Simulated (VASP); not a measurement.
Crystal: CaPd3O4.

```
CELL_PARAMETERS angstrom
5.74700 0.00000 0.00000
0.00000 5.74700 0.00000
0.00000 0.00000 5.74700
ATOMIC_POSITIONS crystal
Ca 0.00000 0.00000 0.00000
Ca 0.50000 0.50000 0.50000
Pd 0.25000 0.00000 0.50000
Pd 0.50000 0.75000 0.00000
Pd 0.75000 0.00000 0.50000
Pd 0.50000 0.25000 0.00000
Pd 0.00000 0.50000 0.75000
Pd 0.00000 0.50000 0.25000
O 0.25000 0.25000 0.25000
O 0.25000 0.75000 0.75000
O 0.75000 0.75000 0.25000
O 0.75000 0.25000 0.75000
O 0.75000 0.75000 0.75000
O 0.75000 0.25000 0.25000
O 0.25000 0.25000 0.75000
O 0.25000 0.75000 0.25000
```

* Program: VASP 6.6.1
* Task: relaxation of cell and atoms
* Functional: LDA
* Potentials or basis: VASP PAW LDA potentials, release 64 (Ca_sv, Pd, O)
* Cutoff: 600 eV
* k mesh: 4 × 4 × 4
* Occupations: gaussian, width 0.1 eV
* Spin: no spin polarisation

At the start: pressure -7.8 GPa; volume 11.86 Å³/atom.

Problem. Where does the relaxation end?

Solution. Over 3 steps the energy falls by 12.0 meV/atom and the volume is 11.39 Å³/atom (-4.0 %); space group Pm-3n (No. 223, to 0.1 Å) before and after.

Step by step:
| step | energy change (eV) | largest force (eV/Å) | pressure (GPa) | volume (Å³) |
| --- | --- | --- | --- | --- |
| 1 | 0.0000 | 0.0000 | -7.82 | 189.81 |
| 2 | 0.0494 | 0.0000 | 10.26 | 174.35 |
| 3 | -0.1926 | 0.0000 | -0.18 | 182.28 |

Final structure:
```
Ca Pd O
1.0
     5.66999    0.00000    0.00000
     0.00000    5.66999    0.00000
     0.00000    0.00000    5.66999
Ca Pd O
2 6 8
Direct
  0.00000 0.00000 0.00000
  0.50000 0.50000 0.50000
  0.25000 0.00000 0.50000
  0.50000 0.75000 0.00000
  0.75000 0.00000 0.50000
  0.50000 0.25000 0.00000
  0.00000 0.50000 0.75000
  0.00000 0.50000 0.25000
  0.25000 0.25000 0.25000
  0.25000 0.75000 0.75000
  0.75000 0.75000 0.25000
  0.75000 0.25000 0.75000
  0.75000 0.75000 0.75000
  0.75000 0.25000 0.25000
  0.25000 0.25000 0.75000
  0.25000 0.75000 0.25000
```

Timing: the LDA cell relaxation behind this (16 atoms in its input) needed 9.7 min of wall time on one MPI rank of AMD EPYC 7R13 (Zen 3). Command: `mpirun -np 1 vasp_std > vasp.out`. The host was shared with other jobs.
